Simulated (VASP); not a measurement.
# CaCd3F8 (Cmmm) in VASP: single point with PBE

Aim: the single point of CaCd3F8 with PBE.

All numbers are computed with VASP 6.6.1; they aren't measurements. Logs are shortened: lines on timing, memory, paths and dates and some standing lists are left out, and cuts for length are marked.

## Step 1: The cell of the first run

Symmetry: Cmmm, No. 65, orthorhombic system. Conventional cell: a = 7.769 Å, b = 10.980 Å, c = 3.880 Å, α = 90.00°, β = 90.00°, γ = 90.00°. Cd (site symmetry 2/m) has 8 F at 2.38 Å within 3.1 Å. Cd (site symmetry mmm) has 8 F at 2.38 Å within 3.1 Å. Within 3.1 Å of F (site symmetry m) lie 3 Cd at 2.38 Å and 1 Ca at 2.38 Å and 6 F at 2.74 to 2.75 Å. Within 3.1 Å of F (site symmetry m2m) lie 2 Ca at 2.38 Å and 2 Cd at 2.38 Å and 6 F at 2.74 to 2.75 Å. Within 3.1 Å of F (site symmetry m2m) lie 4 Cd at 2.38 Å and 6 F at 2.74 to 2.75 Å. Within 3.1 Å of Ca (site symmetry mmm) lie 8 F at 2.38 Å.

## Step 2: Single point, PBE

File INCAR:

```
PREC = Accurate
ENCUT = 520
EDIFF = 1E-6
ISMEAR = -1
SIGMA = 0.02
LREAL = False
LASPH = True
NELM = 80
ALGO = Normal
ISIF = 2
LWAVE = False
LCHARG = True
GGA = PE
LELF = True
LVHAR = True
NBANDS = 63
```

File KPOINTS:

```
Automatic mesh
0
Gamma
  4 4 6
```

File POSCAR:

```
CaCd3F8
1.0
    3.8845487190     -5.4900155865      0.0000000000
    3.8845487190      5.4900155865      0.0000000000
    0.0000000000      0.0000000000      3.8797908212
Cd F Ca
3 8 1
Direct
    0.0000000000      0.5000000000      0.0000000000
    0.5000000000      0.5000000000      0.5000000000
    0.5000000000      0.0000000000      0.0000000000
    0.3750563736      0.1253008890      0.5000000000
    0.1253008890      0.3750563736      0.5000000000
    0.8750079157      0.1249920843      0.0000000000
    0.6249144389      0.3750855611      0.0000000000
    0.3750855611      0.6249144389      0.0000000000
    0.1249920843      0.8750079157      0.0000000000
    0.8746991110      0.6249436264      0.5000000000
    0.6249436264      0.8746991110      0.5000000000
    0.0000000000      0.0000000000      0.5000000000
```

Potentials or basis: VASP PAW PBE potentials, release 64 (Cd, F, Ca_sv).

Command:

```
> cat potpaw_PBE.64/Cd/POTCAR potpaw_PBE.64/F/POTCAR potpaw_PBE.64/Ca_sv/POTCAR > POTCAR
> mpirun -np 1 vasp_std > vasp.out
```

OUTCAR:

```text
PREC = Accurate
   ENCUT = 520
   EDIFF = 1E-6
   ISMEAR = -1
   LREAL = False
   LASPH = True
   NELM = 80
   ISIF = 2
   GGA = PE

 ion  position               nearest neighbor table
   1  0.000  0.500  0.000-   5 2.38  10 2.38   5 2.38  10 2.38   9 2.38   6 2.38   7 2.38   8 2.38

   2  0.500  0.500  0.500-   7 2.38   8 2.38   7 2.38   8 2.38  10 2.38  11 2.38   4 2.38   5 2.38

   3  0.500  0.000  0.000-   4 2.38  11 2.38   4 2.38  11 2.38   9 2.38   6 2.38   7 2.38   8 2.38

   4  0.375  0.125  0.500-   2 2.38   3 2.38   3 2.38  12 2.38
   5  0.125  0.375  0.500-   2 2.38   1 2.38   1 2.38  12 2.38
   6  0.875  0.125  0.000-  12 2.38  12 2.38   1 2.38   3 2.38
   7  0.625  0.375  0.000-   2 2.38   2 2.38   3 2.38   1 2.38
   8  0.375  0.625  0.000-   2 2.38   2 2.38   3 2.38   1 2.38
   9  0.125  0.875  0.000-  12 2.38  12 2.38   1 2.38   3 2.38
  10  0.875  0.625  0.500-   2 2.38   1 2.38   1 2.38  12 2.38
  11  0.625  0.875  0.500-   2 2.38   3 2.38   3 2.38  12 2.38
  12  0.000  0.000  0.500-   6 2.38   9 2.38   6 2.38   9 2.38  10 2.38  11 2.38   4 2.38   5 2.38

  LATTYP: Found a base centered orthorhombic cell.
 ALAT       =     7.7690974380
 B/A-ratio  =     1.4132955933
 C/A-ratio  =     0.4993875868

  Lattice vectors:

 A1 = (   3.8845487190,  -5.4900155865,   0.0000000000)
 A2 = (   3.8845487190,   5.4900155865,   0.0000000000)
 A3 = (   0.0000000000,   0.0000000000,   3.8797908212)

Analysis of symmetry for initial positions (statically):
=====================================================================
 Subroutine PRICEL returns:
 Original cell was already a primitive cell.

 Routine SETGRP: Setting up the symmetry group for a
 base centered orthorhombic supercell.

 Subroutine GETGRP returns: Found  8 space group operations
 (whereof  8 operations were pure point group operations)
 out of a pool of  8 trial point group operations.

The static configuration has the point symmetry D_2h.

Analysis of symmetry for dynamics (positions and initial velocities):
=====================================================================
 Subroutine PRICEL returns:
 Original cell was already a primitive cell.

 Routine SETGRP: Setting up the symmetry group for a
 base centered orthorhombic supercell.

 Subroutine GETGRP returns: Found  8 space group operations
 (whereof  8 operations were pure point group operations)
 out of a pool of  8 trial point group operations.

The dynamic configuration has the point symmetry D_2h.

 Subroutine INISYM returns: Found  8 space group operations
 (whereof  8 operations are pure point group operations),
 and found     1 'primitive' translations

----------------------------------------------------------------------------------------

                                     Primitive cell

  volume of cell :     165.4826

  direct lattice vectors                    reciprocal lattice vectors
     3.884548719 -5.490015587  0.000000000     0.128715080 -0.091074423  0.000000000
     3.884548719  5.490015587  0.000000000     0.128715080  0.091074423  0.000000000
     0.000000000  0.000000000  3.879790821     0.000000000  0.000000000  0.257745854

  length of vectors
     6.725324519  6.725324519  3.879790821     0.157677273  0.157677273  0.257745854

  position of ions in fractional coordinates (direct lattice)
     0.000000000  0.500000000  0.000000000
     0.500000000  0.500000000  0.500000000
     0.500000000  0.000000000  0.000000000
     0.375056374  0.125300889  0.500000000
     0.125300889  0.375056374  0.500000000
     0.875007916  0.124992084  0.000000000
     0.624914439  0.375085561  0.000000000
     0.375085561  0.624914439  0.000000000
     0.124992084  0.875007916  0.000000000
     0.874699111  0.624943626  0.500000000
     0.624943626  0.874699111  0.500000000
     0.000000000  0.000000000  0.500000000

  ion indices of the primitive-cell ions
   primitive index   ion index
                 1           1
                 2           2
                 3           3
                 4           4
                 5           5
                 6           6
                 7           7
                 8           8
                 9           9
                10          10
                11          11
                12          12

----------------------------------------------------------------------------------------

 KPOINTS: Automatic mesh

Automatic generation of k-mesh.
 Grid dimensions read from file:
 generate k-points for:    4    4    6

 Generating k-lattice:

  Cartesian coordinates                     Fractional coordinates (reciprocal lattice)
     0.032178770 -0.022768606  0.000000000     0.250000000  0.000000000  0.000000000
     0.032178770  0.022768606  0.000000000     0.000000000  0.250000000  0.000000000
     0.000000000  0.000000000  0.042957642     0.000000000  0.000000000  0.166666667

  Length of vectors
     0.039419318  0.039419318  0.042957642

  Shift w.r.t. Gamma in fractional coordinates (k-lattice)
     0.000000000  0.000000000  0.000000000

 Subroutine IBZKPT returns following result:
 ===========================================

 Found     28 irreducible k-points:

 Following reciprocal coordinates:
            Coordinates               Weight
  0.000000  0.000000  0.000000      1.000000
  0.250000  0.000000  0.000000      4.000000
  0.500000  0.000000  0.000000      2.000000
  0.250000  0.250000  0.000000      2.000000
  0.500000  0.250000  0.000000      4.000000
 -0.250000  0.250000  0.000000      2.000000
[... 16 lines left out ...]
  0.250000  0.000000  0.500000      4.000000
  0.500000  0.000000  0.500000      2.000000
 [... further k-points ...]
   k-points           NKPTS =     28   k-points in BZ     NKDIM =     28   number of bands    NBANDS=     63
   number of dos      NEDOS =    301   number of ions     NIONS =     12
   total plane-waves  NPLWV =  75000
   dimension x,y,z NGX =    50 NGY =   50 NGZ =   30
   dimension x,y,z NGXF=   100 NGYF=  100 NGZF=   60
   ions per type =               3   8   1
   NGX,Y,Z   is equivalent  to a cutoff of  12.36, 12.36, 12.85 a.u.
   NGXF,Y,Z  is equivalent  to a cutoff of  24.72, 24.72, 25.71 a.u.
 SYSTEM =  unknown system
   PREC   = accura    normal or accurate (medium, high low for compatibility)
   ISTART =      0    job   : 0-new  1-cont  2-samecut
   ICHARG =      2    charge: 1-file 2-atom 10-const
   ISPIN  =      1    spin polarized calculation?
   LNONCOLLINEAR =      F non collinear calculations
   LSORBIT =      F    spin-orbit coupling
   LASPH  =      T    aspherical Exc in radial PAW
   ENCUT  =  520.0 eV  38.22 Ry    6.18 a.u.  12.50 12.50  7.21*2*pi/ulx,y,z
   NELM   =     80;   NELMIN=  2; NELMDL= -5     # of ELM steps
   EDIFF  = 0.1E-05   stopping-criterion for ELM
   LREAL  =      F    real-space projection
   EDIFFG = 0.1E-04   stopping-criterion for IOM
   NSW    =      0    number of steps for IOM
   IBRION =     -1    ionic relax: 0-MD 1-quasi-New 2-CG
   NFREE  =      0    steps in history (QN), initial steepest desc. (CG)
   ISIF   =      2    stress and relaxation
   ISYM   =      2    0-nonsym 1-usesym 2-fastsym
   POTIM  = 0.5000    time-step for ionic-motion
   TEBEG  =    0.0;   TEEND  =   0.0 temperature during run
   PSTRESS=    0.0 pullay stress
   NELECT =     102.0000    total number of electrons
   NUPDOWN=      -1.0000    fix difference up-down
   EMIN   =  10.00;   EMAX   =-10.00  energy-range for DOS
   EFERMI =   0.00;   METHOD = LEGACY
   ISMEAR =    -1;   SIGMA  =   0.02  broadening in eV -4-tet -1-fermi 0-gaus
   EFERMI_NEDOS =   21; number of points for ismear=-14 and -15
   IALGO  =     38    algorithm
   IMIX   =      4    mixing-type and parameters
     AMIX     =   0.40;   BMIX     =  1.00
     AMIX_MAG =   1.60;   BMIX_MAG =  1.00
  volume/ion in A,a.u.               =      13.79        93.06
  Fermi-wavevector in a.u.,A,eV,Ry     =   1.393234  2.632831 26.410283  1.941101
  Thomas-Fermi vector in A             =   2.516900
   LORBIT       =      0    0 simple, 1 ext, 2 COOP (PROOUT), +10 PAW based schemes
   GGA     = PE    functional components
   LHFCALC =     F    Hartree Fock is set to
   AEXX    =    0.0000 exact exchange contribution
   IVDW    =     0    specifies the selected vdW correction
   LEPSILON=     F    determine dielectric tensor
   LRPA    =     F    only Hartree local field effects (RPA)
 non-spin polarized calculation
  energy-cutoff  :      520.00
  volume of cell :      165.48
 maximum number of plane-waves:      4490
   NGX = 25   NGY = 25   NGZ = 15

 number of electron     101.9999968 magnetization

 Free energy of the ion-electron system (eV)
  ---------------------------------------------------
  ext. energy  EPLUGINS =         0.00000000
  ---------------------------------------------------
  free energy    TOTEN  =       -50.05078546 eV

  energy without entropy =      -50.05078546  energy(sigma->0) =      -50.05078546

 E-fermi :  -0.9543     XC(G=0):  -9.9692

 val. band max:       -1.4588520538   @ k =   0.0000   0.0000   0.5000
 cond. band min:       1.9856471001   @ k =   0.0000   0.0000   0.0000
 fundamental gap:      3.4444991539
 Fermi energy:        -0.9543124273

 k-point     1 :       0.0000    0.0000    0.0000
  band No.  band energies     occupation
      1     -37.8415      2.00000
      2     -21.9110      2.00000
      3     -21.7280      2.00000
      4     -21.5835      2.00000
      5     -21.4783      2.00000
      6     -21.4660      2.00000
[... 55 lines left out ...]
     62       9.1282      0.00000
     63      10.4257      0.00000

 k-point     2 :       0.2500    0.0000    0.0000
  band No.  band energies     occupation
      1     -37.8415      2.00000
      2     -21.9055      2.00000
      3     -21.7285      2.00000
      4     -21.6585      2.00000
      5     -21.5266      2.00000
      6     -21.4376      2.00000
[... 1441 lines left out ...]
     62       9.4747      0.00000
     63       9.7455      0.00000

 k-point    24 :       0.5000    0.0000    0.5000
  band No.  band energies     occupation
      1     -37.8312      2.00000
      2     -21.7855      2.00000
      3     -21.6803      2.00000
      4     -21.5510      2.00000
      5     -21.5127      2.00000
      6     -21.4402      2.00000
[... 55 lines left out ...]
     62       9.1702      0.00000
     63       9.3502      0.00000

 [... further k-points ...]
[... 5 lines left out ...]
  --------------------------------------------------------------------------------------
  -------------------------------------------------------------------------------------
  Total        0.4469051      0.4392203      0.4393894     -0.0000000      0.0000000      0.0000000
  in kB        4.3268657      4.2524626      4.2541005     -0.0000000      0.0000000      0.0000000
  external PRESSURE =       4.2778096 kB  Pullay stress =       0.0000000 kB

 VOLUME and BASIS-vectors are now :
 -----------------------------------------------------------------------------
  energy-cutoff  :      520.00
  volume of cell :      165.48
      direct lattice vectors                 reciprocal lattice vectors
     3.884548719 -5.490015587  0.000000000     0.128715080 -0.091074423  0.000000000
     3.884548719  5.490015587  0.000000000     0.128715080  0.091074423  0.000000000
     0.000000000  0.000000000  3.879790821     0.000000000  0.000000000  0.257745854

 POSITION                                       TOTAL-FORCE (eV/Angst)
 -----------------------------------------------------------------------------------
      1.94227      2.74501      0.00000        -0.000000      0.000000      0.000000
      3.88455      0.00000      1.93990        -0.000000      0.000000      0.000000
      1.94227     -2.74501      0.00000        -0.000000      0.000000      0.000000
      1.94366     -1.37116      1.93990        -0.008939      0.006083      0.000000
      1.94366      1.37116      1.93990        -0.008939     -0.006083      0.000000
      3.88455     -4.11760      0.00000        -0.000000     -0.012510      0.000000
      3.88455     -1.37156      0.00000        -0.000000     -0.000165      0.000000
      3.88455      1.37156      0.00000        -0.000000      0.000165      0.000000
      3.88455      4.11760      0.00000        -0.000000      0.012510      0.000000
      5.82544     -1.37116      1.93990         0.008939      0.006083     -0.000000
      5.82544      1.37116      1.93990         0.008939     -0.006083     -0.000000
      0.00000      0.00000      1.93990        -0.000000      0.000000      0.000000
 -----------------------------------------------------------------------------------
    total drift:                               -0.000000     -0.000000     -0.000000

  FREE ENERGIE OF THE ION-ELECTRON SYSTEM (eV)
  ---------------------------------------------------
  free  energy   TOTEN  =       -50.0507854637 eV

  energy  without entropy=      -50.0507854637  energy(sigma->0) =      -50.05078546
```

Run time: 5.7 min. Hardware: 1 thread of Intel Xeon (Emerald Rapids), shared host; peak memory 0.41 GiB.

Results:

```
Free energy            : -50.0508 eV
Pressure               : 0.4 GPa
Largest force          : 0.013 eV/Å
Band gap on the k mesh : 3.44 eV (least direct gap 3.57 eV)
```

Forces on the atoms (eV/Å):
```
Cd   0.000  0.000  0.000
Cd   0.000  0.000  0.000
Cd   0.000  0.000  0.000
F   -0.009  0.006  0.000
F   -0.009 -0.006  0.000
F    0.000 -0.013  0.000
F    0.000  0.000  0.000
F    0.000  0.000  0.000
F    0.000  0.013  0.000
F    0.009  0.006  0.000
F    0.009 -0.006  0.000
Ca   0.000  0.000  0.000
```

Levels at points of the mesh, in eV from the valence-band top:
```tsv
k point	band 47	band 48	band 49	band 50	band 51	band 52	band 53	band 54	band 55	band 56
(0.00, 0.00, 0.00)	-0.50	-0.47	-0.39	-0.14	-0.12	3.44	6.70	7.14	8.62	9.02
(0.50, 0.00, 0.00)	-0.48	-0.48	-0.37	-0.35	-0.24	4.73	5.36	7.00	8.41	9.11
(0.50, 0.50, 0.00)	-0.33	-0.31	-0.30	-0.29	-0.29	5.10	5.50	6.39	8.30	8.45
(0.00, 0.00, 0.50)	-0.46	-0.41	-0.29	-0.25	0.00	6.39	6.76	7.58	8.48	8.92
(0.50, 0.00, 0.50)	-0.37	-0.36	-0.33	-0.25	-0.24	6.88	7.00	7.01	8.36	8.64
(0.50, 0.50, 0.50)	-0.38	-0.22	-0.18	-0.13	-0.08	6.70	7.06	7.31	8.64	9.02
```
